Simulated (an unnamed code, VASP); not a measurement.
# One calculation of Hf2CO2, two programs

```
O Hf C
1.0
     3.19152    0.00000    0.00000
    -1.59576    2.76394    0.00000
     0.00000    0.00000   26.30000
O Hf C
2 2 1
Direct
  0.33333 0.66667 0.53145
  0.66667 0.33333 0.70859
  0.66667 0.33333 0.56768
  0.33333 0.66667 0.67227
  0.00000 0.00000 0.61998
```

Alike in both runs: task single point; functional PBEsol; k mesh 12 × 12 × 1; occupations gaussian, width 0.04 eV; no spin polarisation.

|  | VASP | unnamed code |
| --- | --- | --- |
| version | VASP 6.6.1 | unnamed code |
| potentials or method | VASP PAW PBE potentials, release 64 (O, Hf_pv, C), cutoff 520 eV | scalar-relativistic, plane waves, PAW |
| valence electrons in the cell | 36 | 68 |

```csv
,VASP,unnamed code,unnamed code less VASP
gap on the k mesh at the Fermi level (eV),0.81,0.77,-0.042
least direct gap on the mesh (eV),1.91,1.89,-0.016
rms of the force components (eV/Å),0.068,0.014,-0.0547
```

VASP's potentials were made for PBE, not for PBEsol, and the unnamed code warns of the same on its side. VASP's potentials hold 36 valence electrons a cell and the unnamed code's 68, so a difference there can come from the potentials and not from the codes. The unnamed code's warnings: xc potential rough in thin density.

Neither program's run includes spin-orbit coupling.

Cost of the runs:

- unnamed code: 13 s of wall time on 2 threads of an Arm Neoverse V2, started by `dft run input.yaml --threads 2 --pin off --max-ram 5120MiB --backend cpu --events-out ev --progress --plain --runs-dir out`.

Each run was timed once on a shared host, so it is rough. A run may also have computed things that aren't shown. The unnamed code was a development build. These times show the scale of the cost.
